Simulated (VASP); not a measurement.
# PrScO (P4/mmm) in VASP: further runs

The runs below take PrScO through single point, with PBE.

Everything below comes from runs of VASP 6.6.1. Logs are shortened: lines on timing, memory, paths and dates and some standing lists are left out, and cuts for length are marked.

## Step 1: The cell of the first run

Symmetry: P4/mmm, No. 123, tetragonal system. Conventional cell: a = 3.625 Å, b = 3.625 Å, c = 4.177 Å, α = 90.00°, β = 90.00°, γ = 90.00°. Pr (site symmetry 4/mmm) has 4 O at 2.56 Å and 8 Sc at 3.31 Å within 3.4 Å. Within 2.8 Å of Sc (site symmetry 4/mmm) lie 2 O at 2.09 Å. O (site symmetry 4/mmm) has 2 Sc at 2.09 Å and 4 Pr at 2.56 Å within 2.8 Å.

## Step 2: Single point, PBE (18.29 Å³/atom)

INCAR reads:

```
SYSTEM = PrScO
PREC = Accurate
ENCUT = 600
EDIFF = 1E-6
ISMEAR = 0
SIGMA = 0.1
LREAL = .FALSE.
LASPH = .TRUE.
NELM = 200
ALGO = Normal
ISIF = 2
LWAVE = .FALSE.
LCHARG = .FALSE.
GGA = PE
NBANDS = 21
GGA_COMPAT = .FALSE.
LMAXMIX = 6
```

KPOINTS reads:

```
regular mesh
0
G
  10 10 8
  0 0 0
```

POSCAR reads:

```
PrScO
1.0
    3.6249043823      0.0000000000      0.0000000000
    0.0000000000      3.6249043823      0.0000000000
    0.0000000000      0.0000000000      4.1768416125
Pr Sc O
1 1 1
Direct
    0.0000000000      0.0000000000      0.5000000000
    0.5000000000      0.5000000000      0.0000000000
    0.5000000000      0.5000000000      0.5000000000
```

Potentials or basis: VASP PAW PBE potentials, release 64 (Pr_3, Sc_sv, O), 4f in core.

Command:

```sh
$ cat potpaw_PBE.64/Pr_3/POTCAR potpaw_PBE.64/Sc_sv/POTCAR potpaw_PBE.64/O/POTCAR > POTCAR
$ mpirun -np 1 vasp_std > vasp.out
```

OUTCAR:

```text
SYSTEM = PrScO
   PREC = Accurate
   ENCUT = 600
   EDIFF = 1E-6
   ISMEAR = 0
   LREAL = .FALSE.
   LASPH = .TRUE.
   NELM = 200
   ISIF = 2
   GGA = PE

 ion  position               nearest neighbor table
   1  0.000  0.000  0.500-   3 2.56   3 2.56   3 2.56   3 2.56   2 3.31   2 3.31   2 3.31   2 3.31
                             2 3.31   2 3.31   2 3.31   2 3.31
   2  0.500  0.500  0.000-   3 2.09   3 2.09   1 3.31   1 3.31   1 3.31   1 3.31   1 3.31   1 3.31
                             1 3.31   1 3.31
   3  0.500  0.500  0.500-   2 2.09   2 2.09   1 2.56   1 2.56   1 2.56   1 2.56

  LATTYP: Found a simple tetragonal cell.
 ALAT       =     3.6249043823
 C/A-ratio  =     1.1522625625

  Lattice vectors:

 A1 = (   3.6249043823,   0.0000000000,   0.0000000000)
 A2 = (   0.0000000000,   3.6249043823,   0.0000000000)
 A3 = (   0.0000000000,   0.0000000000,   4.1768416125)

Analysis of symmetry for initial positions (statically):
=====================================================================
 Subroutine PRICEL returns:
 Original cell was already a primitive cell.

 Routine SETGRP: Setting up the symmetry group for a
 simple tetragonal supercell.

 Subroutine GETGRP returns: Found 16 space group operations
 (whereof 16 operations were pure point group operations)
 out of a pool of 16 trial point group operations.

The static configuration has the point symmetry D_4h.

Analysis of symmetry for dynamics (positions and initial velocities):
=====================================================================
 Subroutine PRICEL returns:
 Original cell was already a primitive cell.

 Routine SETGRP: Setting up the symmetry group for a
 simple tetragonal supercell.

 Subroutine GETGRP returns: Found 16 space group operations
 (whereof 16 operations were pure point group operations)
 out of a pool of 16 trial point group operations.

The dynamic configuration has the point symmetry D_4h.

 Subroutine INISYM returns: Found 16 space group operations
 (whereof 16 operations are pure point group operations),
 and found     1 'primitive' translations

----------------------------------------------------------------------------------------

                                     Primitive cell

  volume of cell :      54.8834

  direct lattice vectors                    reciprocal lattice vectors
     3.624904382  0.000000000  0.000000000     0.275869346  0.000000000  0.000000000
     0.000000000  3.624904382  0.000000000     0.000000000  0.275869346  0.000000000
     0.000000000  0.000000000  4.176841612     0.000000000  0.000000000  0.239415351

  length of vectors
     3.624904382  3.624904382  4.176841612     0.275869346  0.275869346  0.239415351

  position of ions in fractional coordinates (direct lattice)
     0.000000000  0.000000000  0.500000000
     0.500000000  0.500000000  0.000000000
     0.500000000  0.500000000  0.500000000

  ion indices of the primitive-cell ions
   primitive index   ion index
                 1           1
                 2           2
                 3           3

----------------------------------------------------------------------------------------

 KPOINTS: regular mesh

Automatic generation of k-mesh.
 Grid dimensions read from file:
 generate k-points for:   10   10    8

 Generating k-lattice:

  Cartesian coordinates                     Fractional coordinates (reciprocal lattice)
     0.027586935  0.000000000  0.000000000     0.100000000  0.000000000  0.000000000
     0.000000000  0.027586935  0.000000000     0.000000000  0.100000000  0.000000000
     0.000000000  0.000000000  0.029926919     0.000000000  0.000000000  0.125000000

  Length of vectors
     0.027586935  0.027586935  0.029926919

  Shift w.r.t. Gamma in fractional coordinates (k-lattice)
     0.000000000  0.000000000  0.000000000

 Subroutine IBZKPT returns following result:
 ===========================================

 Found    105 irreducible k-points:

 Following reciprocal coordinates:
            Coordinates               Weight
  0.000000  0.000000  0.000000      1.000000
  0.100000  0.000000  0.000000      4.000000
  0.200000  0.000000  0.000000      4.000000
  0.300000  0.000000  0.000000      4.000000
  0.400000  0.000000  0.000000      4.000000
  0.500000  0.000000  0.000000      2.000000
[... 16 lines left out ...]
  0.100000  0.000000  0.125000      8.000000
  0.200000  0.000000  0.125000      8.000000
 [... further k-points ...]
   k-points           NKPTS =    105   k-points in BZ     NKDIM =    105   number of bands    NBANDS=     21
   number of dos      NEDOS =    301   number of ions     NIONS =      3
   total plane-waves  NPLWV =  32400
   dimension x,y,z NGX =    30 NGY =   30 NGZ =   36
   dimension x,y,z NGXF=    60 NGYF=   60 NGZF=   72
   ions per type =               1   1   1
   NGX,Y,Z   is equivalent  to a cutoff of  13.76, 13.76, 14.33 a.u.
   NGXF,Y,Z  is equivalent  to a cutoff of  27.52, 27.52, 28.66 a.u.
 SYSTEM =  PrScO
   PREC   = accura    normal or accurate (medium, high low for compatibility)
   ISTART =      0    job   : 0-new  1-cont  2-samecut
   ICHARG =      2    charge: 1-file 2-atom 10-const
   ISPIN  =      1    spin polarized calculation?
   LNONCOLLINEAR =      F non collinear calculations
   LSORBIT =      F    spin-orbit coupling
   LASPH  =      T    aspherical Exc in radial PAW
   ENCUT  =  600.0 eV  44.10 Ry    6.64 a.u.   7.24  7.24  8.34*2*pi/ulx,y,z
   NELM   =    200;   NELMIN=  2; NELMDL= -5     # of ELM steps
   EDIFF  = 0.1E-05   stopping-criterion for ELM
   LREAL  =      F    real-space projection
   EDIFFG = 0.1E-04   stopping-criterion for IOM
   NSW    =      0    number of steps for IOM
   IBRION =     -1    ionic relax: 0-MD 1-quasi-New 2-CG
   NFREE  =      0    steps in history (QN), initial steepest desc. (CG)
   ISIF   =      2    stress and relaxation
   ISYM   =      2    0-nonsym 1-usesym 2-fastsym
   POTIM  = 0.5000    time-step for ionic-motion
   TEBEG  =    0.0;   TEEND  =   0.0 temperature during run
   PSTRESS=    0.0 pullay stress
   NELECT =      28.0000    total number of electrons
   NUPDOWN=      -1.0000    fix difference up-down
   EMIN   =  10.00;   EMAX   =-10.00  energy-range for DOS
   EFERMI =   0.00;   METHOD = LEGACY
   ISMEAR =     0;   SIGMA  =   0.10  broadening in eV -4-tet -1-fermi 0-gaus
   EFERMI_NEDOS =   21; number of points for ismear=-14 and -15
   IALGO  =     38    algorithm
   IMIX   =      4    mixing-type and parameters
     AMIX     =   0.40;   BMIX     =  1.00
     AMIX_MAG =   1.60;   BMIX_MAG =  1.00
  volume/ion in A,a.u.               =      18.29       123.46
  Fermi-wavevector in a.u.,A,eV,Ry     =   1.308119  2.471986 23.281941  1.711174
  Thomas-Fermi vector in A             =   2.438807
   LORBIT       =      0    0 simple, 1 ext, 2 COOP (PROOUT), +10 PAW based schemes
   GGA     = PE    functional components
   LHFCALC =     F    Hartree Fock is set to
   AEXX    =    0.0000 exact exchange contribution
   IVDW    =     0    specifies the selected vdW correction
   LEPSILON=     F    determine dielectric tensor
   LRPA    =     F    only Hartree local field effects (RPA)
 non-spin polarized calculation
 Gauss-broadening in eV      SIGMA  =   0.10
  energy-cutoff  :      600.00
  volume of cell :       54.88
 maximum number of plane-waves:      1872
 NGX is ok and might be reduce to    30
   NGX = 15   NGY = 15   NGZ = 17

 number of electron      27.9999998 magnetization

 Free energy of the ion-electron system (eV)
  ---------------------------------------------------
  ext. energy  EPLUGINS =         0.00000000
  ---------------------------------------------------
  free energy    TOTEN  =       -21.81123713 eV

  energy without entropy =      -21.80509140  energy(sigma->0) =      -21.80816426

 E-fermi :   5.3261     XC(G=0): -10.8374

 val. band max:        5.3154011236   @ k =   0.5000   0.2000   0.3750
 cond. band min:       5.3290621624   @ k =   0.3000   0.1000   0.3750
 fundamental gap:      0.0136610388
 Fermi energy:         5.3260787340

 k-point     1 :       0.0000    0.0000    0.0000
  band No.  band energies     occupation
      1     -44.0804      2.00000
      2     -30.8346      2.00000
      3     -22.8618      2.00000
      4     -22.7056      2.00000
      5     -22.7056      2.00000
      6     -14.4390      2.00000
[... 13 lines left out ...]
     20       9.4764      0.00000
     21      10.4385      0.00000

 k-point     2 :       0.1000    0.0000    0.0000
  band No.  band energies     occupation
      1     -44.0799      2.00000
      2     -30.8276      2.00000
      3     -22.8605      2.00000
      4     -22.7123      2.00000
      5     -22.7047      2.00000
      6     -14.5997      2.00000
[... 13 lines left out ...]
     20       9.4562      0.00000
     21      10.2468      0.00000

 k-point     3 :       0.2000    0.0000    0.0000
  band No.  band energies     occupation
      1     -44.0784      2.00000
      2     -30.8091      2.00000
      3     -22.8572      2.00000
      4     -22.7299      2.00000
      5     -22.7024      2.00000
      6     -14.9449      2.00000
[... 13 lines left out ...]
     20       9.2576      0.00000
     21       9.4461      0.00000

 k-point     4 :       0.3000    0.0000    0.0000
  band No.  band energies     occupation
      1     -44.0767      2.00000
      2     -30.7861      2.00000
      3     -22.8530      2.00000
      4     -22.7515      2.00000
      5     -22.6996      2.00000
      6     -15.2909      2.00000
[... 13 lines left out ...]
     20       8.9843      0.00000
     21       9.7774      0.00000

 k-point     5 :       0.4000    0.0000    0.0000
  band No.  band energies     occupation
      1     -44.0752      2.00000
      2     -30.7674      2.00000
      3     -22.8497      2.00000
      4     -22.7688      2.00000
      5     -22.6973      2.00000
      6     -15.5338      2.00000
[... 13 lines left out ...]
     20       8.9437      0.00000
     21       9.5362      0.00000

 k-point     6 :       0.5000    0.0000    0.0000
  band No.  band energies     occupation
      1     -44.0747      2.00000
      2     -30.7602      2.00000
      3     -22.8484      2.00000
      4     -22.7754      2.00000
      5     -22.6964      2.00000
      6     -15.6204      2.00000
[... 13 lines left out ...]
     20       8.7655      0.00000
     21       9.3351      0.00000

 k-point     7 :       0.1000    0.1000    0.0000
  band No.  band energies     occupation
      1     -44.0793      2.00000
      2     -30.8206      2.00000
      3     -22.8593      2.00000
      4     -22.7127      2.00000
      5     -22.7104      2.00000
      6     -14.7083      2.00000
[... 13 lines left out ...]
     20       9.4554      0.00000
     21       9.7146      0.00000
[... 291 lines left out ...]
      1     -44.0697      2.00000
      2     -30.6967      2.00000
      3     -22.8398      2.00000
      4     -22.7800      2.00000
      5     -22.7726      2.00000
      6     -14.7168      2.00000
[... 13 lines left out ...]
     20       9.6114      0.00000
     21       9.9905      0.00000

 k-point    21 :       0.5000    0.5000    0.0000
  band No.  band energies     occupation
      1     -44.0692      2.00000
      2     -30.6899      2.00000
      3     -22.8389      2.00000
      4     -22.7806      2.00000
      5     -22.7806      2.00000
      6     -14.5135      2.00000
[... 13 lines left out ...]
     20       9.4682      0.00000
     21       9.9043      0.00000

 k-point    22 :       0.0000    0.0000    0.1250
  band No.  band energies     occupation
      1     -44.0801      2.00000
      2     -30.8340      2.00000
      3     -22.8836      2.00000
      4     -22.7047      2.00000
      5     -22.7047      2.00000
      6     -14.3502      2.00000
[... 13 lines left out ...]
     20       9.6428      0.00000
     21      10.3207      0.00000

 k-point    23 :       0.1000    0.0000    0.1250
  band No.  band energies     occupation
      1     -44.0795      2.00000
      2     -30.8269      2.00000
      3     -22.8830      2.00000
      4     -22.7117      2.00000
      5     -22.7039      2.00000
      6     -14.5160      2.00000
[... 13 lines left out ...]
     20       9.3800      0.00000
     21      10.1313      0.00000

 k-point    24 :       0.2000    0.0000    0.1250
  band No.  band energies     occupation
      1     -44.0781      2.00000
      2     -30.8081      2.00000
      3     -22.8814      2.00000
      4     -22.7298      2.00000
      5     -22.7017      2.00000
      6     -14.8670      2.00000
[... 13 lines left out ...]
     20       8.8825      0.00000
     21      10.0594      0.00000

 [... further k-points ...]

------------------------ aborting loop because EDIFF is reached ----------------------------------------

  FORCE on cell =-STRESS in cart. coord.  units (eV):
  Direction    XX          YY          ZZ          XY          YZ          ZX
  --------------------------------------------------------------------------------------
  -------------------------------------------------------------------------------------
  Total        2.0952756      2.0952756      2.4578566      0.0000000     -0.0000000     -0.0000000
  in kB       61.1660761     61.1660761     71.7506771      0.0000000     -0.0000000     -0.0000000
  external PRESSURE =      64.6942764 kB  Pullay stress =       0.0000000 kB

 VOLUME and BASIS-vectors are now :
 -----------------------------------------------------------------------------
  energy-cutoff  :      600.00
  volume of cell :       54.88
      direct lattice vectors                 reciprocal lattice vectors
     3.624904382  0.000000000  0.000000000     0.275869346  0.000000000  0.000000000
     0.000000000  3.624904382  0.000000000     0.000000000  0.275869346  0.000000000
     0.000000000  0.000000000  4.176841612     0.000000000  0.000000000  0.239415351

 POSITION                                       TOTAL-FORCE (eV/Angst)
 -----------------------------------------------------------------------------------
      0.00000      0.00000      2.08842         0.000000      0.000000      0.000000
      1.81245      1.81245      0.00000         0.000000      0.000000      0.000000
      1.81245      1.81245      2.08842         0.000000      0.000000      0.000000
 -----------------------------------------------------------------------------------
    total drift:                                0.000000      0.000000     -0.000000

  FREE ENERGIE OF THE ION-ELECTRON SYSTEM (eV)
  ---------------------------------------------------
  free  energy   TOTEN  =       -21.8112371263 eV

  energy  without entropy=      -21.8050913983  energy(sigma->0) =      -21.80816426
```

Run time: 79 s. Hardware: 1 thread of Intel Xeon Platinum 8488C (Sapphire Rapids), shared host; peak memory 0.3 GiB.

Results:

* Free energy: -21.8112 eV
* Pressure: 6.5 GPa
* Band gap on the k mesh: zero (bands 14 and 15 overlap by 1.60 eV)

Levels at points of the mesh, in eV from the Fermi level:
```tsv
k point	band 12	band 13	band 14	band 15	band 16	band 17
(0.00, 0.00, 0.00)	-4.42	-3.61	-1.94	1.05	1.05	2.00
(0.50, 0.00, 0.00)	-4.84	-1.16	-0.42	1.15	1.85	2.07
(0.50, 0.50, 0.00)	-4.35	-1.52	-0.96	-0.96	2.77	3.13
(0.00, 0.00, 0.50)	-4.73	-1.46	-0.69	0.21	2.15	2.30
(0.50, 0.00, 0.50)	-6.11	-1.89	0.50	1.41	1.78	3.17
(0.50, 0.50, 0.50)	-4.67	-1.02	-1.02	0.55	2.60	2.60
```

Caveat: the cell stands under pressure; spin-orbit coupling is left out, which moves the levels of the heavy elements; the 4f electrons are frozen in the core, so they carry no moment and show no levels; the run has no spin polarisation.

(Part 1 of 2 ends here.)
